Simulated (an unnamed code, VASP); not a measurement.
**Two plane-wave programs on C**

The input INCAR:

```
SYSTEM = C
PREC     = Accurate       ! precision mode
ENCUT    = 520            ! plane-wave cutoff, eV
EDIFF    = 1E-7           ! SCF threshold, eV
ISMEAR   = 0              ! smearing method
SIGMA    = 0.05           ! smearing width, eV
LREAL    = .False.        ! projectors in reciprocal space
LASPH    = .True.         ! aspherical terms in the spheres
NELM     = 80             ! most SCF steps
ALGO     = Normal         ! electronic algorithm
ISIF     = 2              ! what is computed and relaxed
LWAVE    = .False.        ! write WAVECAR
LCHARG   = .False.        ! write CHGCAR
GGA      = CA             ! functional
NBANDS   = 11             ! bands
```

Contents of KPOINTS:

```
Automatic mesh
0
Gamma
  12 12 12
  0 0 0
```

POSCAR

```
C
1.0
    0.0000000000      1.7943963805      1.7098803110
    1.7943963805      0.0000000000      1.7098803110
    1.7943963805      1.7943963805      0.0000000000
C
2
Direct
    0.5000000000      0.5000000000      0.5000000000
    0.7500000000      0.7500000000      0.7500000000
```

Input for the unnamed code:

```yaml
crystal:
  lattice:
    - [0.0, 1.7943963805, 1.709880311]
    - [1.7943963805, 0.0, 1.709880311]
    - [1.7943963805, 1.7943963805, 0.0]
  atoms:
    - { symbol: C, position: [0.5, 0.5, 0.5] }
    - { symbol: C, position: [0.75, 0.75, 0.75] }
basis:
  ecutwfc: 520.0
kpoints:
  mp_grid: { grid: [12, 12, 12] }
hamiltonian:
  xc: lda
  pseudopotentials: { kind: paw, paw: { folder: soft_1 } }
scf:
  occupations: { method: gaussian, width: 0.05 }
output:
  forces: true
  stress: true
  eigenvalues: true
```

Alike in both runs: task single point; functional LDA; k mesh 12 × 12 × 12; occupations gaussian, width 0.05 eV; no spin polarisation.

|  | VASP | unnamed code |
| --- | --- | --- |
| version | VASP 6.6.1 | unnamed code |
| potentials or method | VASP PAW LDA potentials, release 64 (C), cutoff 520 eV | scalar-relativistic, plane waves, PAW |
| valence electrons in the cell | 8 | 8 |

|  | VASP | unnamed code | unnamed code less VASP |
| --- | --- | --- | --- |
| gap on the k mesh at the Fermi level (eV) | 2.98 | 2.99 | +0.008 |
| least direct gap on the mesh (eV) | 4.78 | 4.78 | -0.002 |
| pressure (GPa) | 1.7 | 0.0 | -1.69 |
| traceless stress, the component that is largest in VASP (GPa) | 29.16 | 29.21 | +0.053 |

LDA's correlation is that of Perdew and Zunger in VASP and of Perdew and Wang (1992) in the unnamed code.

Run times:

- unnamed code: 1.3 s of wall time on 1 thread of an Arm Neoverse V2, started by `dft run input.yaml --threads 1 --pin off --max-ram 2048MiB --backend cpu --events-out ev --progress --plain --runs-dir out`.

Each run was timed once on a host shared with other jobs, which can slow it. A time includes anything else that the run computed. The unnamed code was a development build. These times show the scale of the cost.
